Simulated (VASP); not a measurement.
A run of VASP 6.6.1:

File INCAR:

```
PREC = Accurate
ENCUT = 600
EDIFF = 1E-6
ISMEAR = -1
SIGMA = 0.02
LREAL = False
LASPH = True
NELM = 120
ALGO = Normal
ISIF = 2
LWAVE = False
LCHARG = True
GGA = PE
LELF = True
LVHAR = True
NBANDS = 15
GGA_COMPAT = False
```

Contents of KPOINTS:

```
regular mesh
0
Gamma
  8 8 8
```

The input POSCAR:

```
YN
1.0
    0.0000000000      2.6337218740      2.6337218740
    2.6337218740      0.0000000000      2.6337218740
    2.6337218740      2.6337218740      0.0000000000
Y N
1 1
Direct
    0.0000000000      0.0000000000      0.0000000000
    0.2500000000      0.2500000000      0.2500000000
```

Potentials or basis: VASP PAW PBE potentials, release 64 (Y_sv, N).

Launch:

```sh
$ cat potpaw_PBE.64/Y_sv/POTCAR potpaw_PBE.64/N/POTCAR > POTCAR
$ mpirun -np 1 vasp_std > vasp.out
```

Hardware: 1 thread of Intel(R) Xeon(R) 6975P-C (Granite Rapids) (shared host).

Problem. Estimate the wall time of this run.

Solution. It took 12 s on 1 thread of Intel(R) Xeon(R) 6975P-C (Granite Rapids), on a shared host, peak memory 0.19 GiB. Counts: scf iterations 13, k points 29.
